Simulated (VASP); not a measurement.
Crystal: CmAs.

```
Cm As
1.0
     0.00000    2.95050    2.95050
     2.95050    0.00000    2.95050
     2.95050    2.95050    0.00000
Cm As
1 1
Direct
  0.50000 0.50000 0.50000
  0.00000 0.00000 0.00000
```

Base run:

```yaml
Program: VASP 6.6.1
Functional: PBEsol
Potentials_or_basis: VASP PAW PBE potentials, release 64 (Cm, As)
Cutoff: 520 eV
k_mesh: 11 × 11 × 11
Occupations: fermi-dirac, width 0.05 eV
Spin: collinear spin
Starting_moments: "[7.0, 0.0] μB"
```

Its results: pressure -3.3 GPa; net moment 6.96 μB per cell; site moments Cm +6.73; As -0.09 μB.

The run is repeated on the same cell with these changes: functional from PBEsol to PBE; further incar settings from ALGO = Normal; EDIFF = 1e-07; NBANDS = 22 to ALGO = Normal; EDIFF = 1e-08; NBANDS = 22. What comes out?

Pressure 0.6 GPa; net moment 6.97 μB per cell; site moments Cm +6.74; As -0.09 μB.

Caveats: the magnetic or orbital state may not be the lowest; the cell stands under tension (at least some runs); the PAW data sets were made with another functional, which shifts forces and pressure a little (at least some runs).

Cost: of two timed runs behind this (inputs of 2 atoms), the shorter needed 85 s of wall time and the longer 93 s, on one MPI rank of Intel Xeon 6975P-C (Granite Rapids). Among them: PBEsol single point, 85 s. Launch command: `mpirun -np 1 vasp_std > vasp.out`. The hosts were shared, so the times are rough.
